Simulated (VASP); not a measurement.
# BN (P6_3/mmc) in VASP: a series of runs, part 2 of 2

VASP 6.6.1. The steps go on from the part before.

## (4) Single point, LDA

This run uses another cell than the first one, of 8.97 Å³/atom.

The input, INCAR:

```
ALGO = Normal
EDIFF = 1E-6
ENCUT = 600
GGA = CA
GGA_COMPAT = F
ISIF = 2
ISMEAR = 0
LASPH = T
LCHARG = F
LREAL = F
LWAVE = F
NBANDS = 16
NELM = 120
PREC = Accurate
SIGMA = 0.01
```

The input, KPOINTS:

```
k-points
0
Gamma
  12 12 4
```

The input, POSCAR:

```
BN
1.0
    2.4982400000      0.0000000000      0.0000000000
   -1.2491200000      2.1635390000      0.0000000000
    0.0000000000      0.0000000000      6.6357000000
B N
2 2
Direct
    0.3333333333      0.6666666667      0.2500000000
    0.6666666667      0.3333333333      0.7500000000
    0.3333333333      0.6666666667      0.7500000000
    0.6666666667      0.3333333333      0.2500000000
```

Potentials or basis: VASP PAW LDA potentials, release 64 (B, N).

Run with:

```
$ cat potpaw_LDA.64/B/POTCAR potpaw_LDA.64/N/POTCAR > POTCAR
$ mpirun -np 1 vasp_std > vasp.out
```

OUTCAR:

```text
EDIFF = 1E-6
   ENCUT = 600
   GGA = CA
   ISIF = 2
   ISMEAR = 0
   LASPH = T
   LREAL = F
   NELM = 120
   PREC = Accurate

 ion  position               nearest neighbor table
   1  0.333  0.667  0.250-   4 1.44   4 1.44   4 1.44
   2  0.667  0.333  0.750-   3 1.44   3 1.44   3 1.44
   3  0.333  0.667  0.750-   2 1.44   2 1.44   2 1.44
   4  0.667  0.333  0.250-   1 1.44   1 1.44   1 1.44

  LATTYP: Found a hexagonal cell.
 ALAT       =     2.4982400000
 C/A-ratio  =     2.6561499296

  Lattice vectors:

 A1 = (   2.4982400000,   0.0000000000,   0.0000000000)
 A2 = (  -1.2491200000,   2.1635390000,   0.0000000000)
 A3 = (   0.0000000000,   0.0000000000,   6.6357000000)

Analysis of symmetry for initial positions (statically):
=====================================================================
 Subroutine PRICEL returns:
 Original cell was already a primitive cell.

 Routine SETGRP: Setting up the symmetry group for a
 hexagonal supercell.

 Subroutine GETGRP returns: Found 24 space group operations
 (whereof 12 operations were pure point group operations)
 out of a pool of 24 trial point group operations.

The static configuration has the point symmetry D_3d.
 The point group associated with its full space group is D_6h.

Analysis of symmetry for dynamics (positions and initial velocities):
=====================================================================
 Subroutine PRICEL returns:
 Original cell was already a primitive cell.

 Routine SETGRP: Setting up the symmetry group for a
 hexagonal supercell.

 Subroutine GETGRP returns: Found 24 space group operations
 (whereof 12 operations were pure point group operations)
 out of a pool of 24 trial point group operations.

The dynamic configuration has the point symmetry D_3d.
 The point group associated with its full space group is D_6h.

 Subroutine INISYM returns: Found 24 space group operations
 (whereof 12 operations are pure point group operations),
 and found     1 'primitive' translations

----------------------------------------------------------------------------------------

                                     Primitive cell

  volume of cell :      35.8662

  direct lattice vectors                    reciprocal lattice vectors
     2.498240000  0.000000000  0.000000000     0.400281798  0.231102837  0.000000000
    -1.249120000  2.163539000  0.000000000     0.000000000  0.462205673  0.000000000
     0.000000000  0.000000000  6.635700000     0.000000000  0.000000000  0.150700002

  length of vectors
     2.498240000  2.498239736  6.635700000     0.462205624  0.462205673  0.150700002

  position of ions in fractional coordinates (direct lattice)
     0.333333333  0.666666667  0.250000000
     0.666666667  0.333333333  0.750000000
     0.333333333  0.666666667  0.750000000
     0.666666667  0.333333333  0.250000000

  ion indices of the primitive-cell ions
   primitive index   ion index
                 1           1
                 2           2
                 3           3
                 4           4

----------------------------------------------------------------------------------------

 KPOINTS: k-points

Automatic generation of k-mesh.
 Grid dimensions read from file:
 generate k-points for:   12   12    4

 Generating k-lattice:

  Cartesian coordinates                     Fractional coordinates (reciprocal lattice)
     0.033356817  0.019258570  0.000000000     0.083333333  0.000000000  0.000000000
     0.000000000  0.038517139  0.000000000     0.000000000  0.083333333  0.000000000
     0.000000000  0.000000000  0.037675000     0.000000000  0.000000000  0.250000000

  Length of vectors
     0.038517135  0.038517139  0.037675000

  Shift w.r.t. Gamma in fractional coordinates (k-lattice)
     0.000000000  0.000000000  0.000000000

 Subroutine IBZKPT returns following result:
 ===========================================

 Found     57 irreducible k-points:

 Following reciprocal coordinates:
            Coordinates               Weight
  0.000000  0.000000  0.000000      1.000000
  0.083333 -0.000000  0.000000      6.000000
  0.166667  0.000000  0.000000      6.000000
  0.250000  0.000000  0.000000      6.000000
  0.333333  0.000000  0.000000      6.000000
  0.416667 -0.000000  0.000000      6.000000
[... 16 lines left out ...]
  0.250000  0.000000  0.250000     12.000000
  0.333333  0.000000  0.250000     12.000000
 [... further k-points ...]
   k-points           NKPTS =     57   k-points in BZ     NKDIM =     57   number of bands    NBANDS=     16
   number of dos      NEDOS =    301   number of ions     NIONS =      4
   total plane-waves  NPLWV =  21600
   dimension x,y,z NGX =    20 NGY =   20 NGZ =   54
   dimension x,y,z NGXF=    40 NGYF=   40 NGZF=  108
   ions per type =               2   2
   NGX,Y,Z   is equivalent  to a cutoff of  13.31, 13.31, 13.53 a.u.
   NGXF,Y,Z  is equivalent  to a cutoff of  26.62, 26.62, 27.06 a.u.
 SYSTEM =  unknown system
   PREC   = accura    normal or accurate (medium, high low for compatibility)
   ISTART =      0    job   : 0-new  1-cont  2-samecut
   ICHARG =      2    charge: 1-file 2-atom 10-const
   ISPIN  =      1    spin polarized calculation?
   LNONCOLLINEAR =      F non collinear calculations
   LSORBIT =      F    spin-orbit coupling
   LASPH  =      T    aspherical Exc in radial PAW
   ENCUT  =  600.0 eV  44.10 Ry    6.64 a.u.   4.99  4.99 13.25*2*pi/ulx,y,z
   NELM   =    120;   NELMIN=  2; NELMDL= -5     # of ELM steps
   EDIFF  = 0.1E-05   stopping-criterion for ELM
   LREAL  =      F    real-space projection
   EDIFFG = 0.1E-04   stopping-criterion for IOM
   NSW    =      0    number of steps for IOM
   IBRION =     -1    ionic relax: 0-MD 1-quasi-New 2-CG
   NFREE  =      0    steps in history (QN), initial steepest desc. (CG)
   ISIF   =      2    stress and relaxation
   ISYM   =      2    0-nonsym 1-usesym 2-fastsym
   POTIM  = 0.5000    time-step for ionic-motion
   TEBEG  =    0.0;   TEEND  =   0.0 temperature during run
   PSTRESS=    0.0 pullay stress
   NELECT =      16.0000    total number of electrons
   NUPDOWN=      -1.0000    fix difference up-down
   EMIN   =  10.00;   EMAX   =-10.00  energy-range for DOS
   EFERMI =   0.00;   METHOD = LEGACY
   ISMEAR =     0;   SIGMA  =   0.01  broadening in eV -4-tet -1-fermi 0-gaus
   EFERMI_NEDOS =   21; number of points for ismear=-14 and -15
   IALGO  =     38    algorithm
   IMIX   =      4    mixing-type and parameters
     AMIX     =   0.40;   BMIX     =  1.00
     AMIX_MAG =   1.60;   BMIX_MAG =  1.00
  volume/ion in A,a.u.               =       8.97        60.51
  Fermi-wavevector in a.u.,A,eV,Ry     =   1.250891  2.363842 21.289435  1.564729
  Thomas-Fermi vector in A             =   2.384864
   LORBIT       =      0    0 simple, 1 ext, 2 COOP (PROOUT), +10 PAW based schemes
   GGA     = CA    functional components
   LHFCALC =     F    Hartree Fock is set to
   AEXX    =    0.0000 exact exchange contribution
   IVDW    =     0    specifies the selected vdW correction
   LEPSILON=     F    determine dielectric tensor
   LRPA    =     F    only Hartree local field effects (RPA)
 non-spin polarized calculation
 Gauss-broadening in eV      SIGMA  =   0.01
  energy-cutoff  :      600.00
  volume of cell :       35.87
 maximum number of plane-waves:      1224
 NGX is ok and might be reduce to    20

 number of electron      16.0000002 magnetization

 Free energy of the ion-electron system (eV)
  ---------------------------------------------------
  ext. energy  EPLUGINS =         0.00000000
  ---------------------------------------------------
  free energy    TOTEN  =       -38.58187385 eV

  energy without entropy =      -38.58187385  energy(sigma->0) =      -38.58187385

 E-fermi :   2.2376     XC(G=0): -10.5395

 val. band max:        2.1811894769   @ k =   0.3333   0.3333   0.5000
 cond. band min:       6.2666350287   @ k =   0.5000   0.0000   0.0000
 fundamental gap:      4.0854455518
 Fermi energy:         2.2375625443

 k-point     1 :       0.0000    0.0000    0.0000
  band No.  band energies     occupation
      1     -15.4491      2.00000
      2     -15.1331      2.00000
      3      -4.1868      2.00000
      4      -1.9677      2.00000
      5       0.8477      2.00000
      6       0.8477      2.00000
[... 8 lines left out ...]
     15      14.6282      0.00000
     16      15.1161      0.00000
[... 420 lines left out ...]
  band No.  band energies     occupation
      1     -13.4105      2.00000
      2     -13.2503      2.00000
      3      -4.6746      2.00000
      4      -4.6140      2.00000
      5      -1.4201      2.00000
      6      -1.3758      2.00000
[... 8 lines left out ...]
     15      18.7717      0.00000
     16      20.6990      0.00000

 [... further k-points ...]
[... 5 lines left out ...]
  --------------------------------------------------------------------------------------
  -------------------------------------------------------------------------------------
  Total       -0.8047241     -0.8047239     -0.1807256      0.0000000      0.0000000      0.0000000
  in kB      -35.9477703    -35.9477602     -8.0731818      0.0000000      0.0000000      0.0000000
  external PRESSURE =     -26.6562374 kB  Pullay stress =       0.0000000 kB

 VOLUME and BASIS-vectors are now :
 -----------------------------------------------------------------------------
  energy-cutoff  :      600.00
  volume of cell :       35.87
      direct lattice vectors                 reciprocal lattice vectors
     2.498240000  0.000000000  0.000000000     0.400281798  0.231102837  0.000000000
    -1.249120000  2.163539000  0.000000000     0.000000000  0.462205673  0.000000000
     0.000000000  0.000000000  6.635700000     0.000000000  0.000000000  0.150700002

 POSITION                                       TOTAL-FORCE (eV/Angst)
 -----------------------------------------------------------------------------------
     -0.00000      1.44236      1.65892        -0.000000      0.000000      0.000000
      1.24912      0.72118      4.97677         0.000000     -0.000000      0.000000
     -0.00000      1.44236      4.97677        -0.000000      0.000000      0.000000
      1.24912      0.72118      1.65892         0.000000     -0.000000      0.000000
 -----------------------------------------------------------------------------------
    total drift:                                0.000000     -0.000000      0.000000

  FREE ENERGIE OF THE ION-ELECTRON SYSTEM (eV)
  ---------------------------------------------------
  free  energy   TOTEN  =       -38.5818738459 eV

  energy  without entropy=      -38.5818738459  energy(sigma->0) =      -38.58187385
```

stdout:

```text
POSCAR found type information on POSCAR B N
 POSCAR found :  2 types and       4 ions
 scaLAPACK will be used
 LDA part: xc-table for (Slater(with rela. corr.)+CA(PZ))
 , standard interpolation
 POSCAR, INCAR and KPOINTS ok, starting setup
 FFT: planning ... GRIDC
 FFT: planning ... GRID_SOFT
 FFT: planning ... GRID
 WAVECAR not read
 entering main loop
```

It took 24 s on 1 thread of Intel Xeon 8481C, shared host; peak memory 0.15 GiB.

Results:

```yaml
Free_energy: -38.5819 eV
Pressure: -2.7 GPa
Band_gap_on_the_k_mesh: 4.09 eV (least direct gap 4.51 eV)
```

Levels at points of the mesh, in eV from the valence-band top:
```csv
k point,band 5,band 6,band 7,band 8,band 9,band 10,band 11,band 12
"(0.00, 0.00, 0.00)",-1.33,-1.33,-1.30,-1.30,4.94,10.06,11.49,11.49
"(0.50, 0.00, 0.00)",-4.17,-4.10,-1.49,-0.44,4.09,5.54,9.53,10.01
"(0.00, 0.00, 0.50)",-1.31,-1.31,-1.31,-1.31,7.37,7.37,11.55,11.55
"(0.50, 0.00, 0.50)",-4.14,-4.14,-0.94,-0.94,4.57,4.57,9.97,9.97
```

A k mesh can miss the band edges. As with any semilocal functional, this LDA gap is likely too small.

## (5) Overview

| cell | gap on the mesh (eV) | pressure (GPa) |
| --- | --- | --- |
| a = 2.519, b = 2.519, c = 6.691 Å, angles 90.0, 90.0, 120.0°, 4 atoms | 4.06 | -8.4 |
| a = 2.456, b = 2.456, c = 6.523 Å, angles 90.0, 90.0, 120.0°, 4 atoms | 4.13 | 11.0 |
| a = 2.498, b = 2.498, c = 6.636 Å, angles 90.0, 90.0, 120.0°, 4 atoms | 4.09 | -2.7 |

Alike in all rows: task single point; level LDA; potentials or basis VASP PAW LDA potentials, release 64 (B, N); no spin polarisation; k mesh 12 × 12 × 4; cutoff (eV) 600; smearing gaussian 0.01 eV.

Caveats: the stress differs along the axes, from -12 to -1 GPa (at least some runs); the stress differs along the axes, from -0 to 17 GPa (at least some runs).

Total energies depend on the potentials used, so only differences within one code and one set of settings carry meaning.
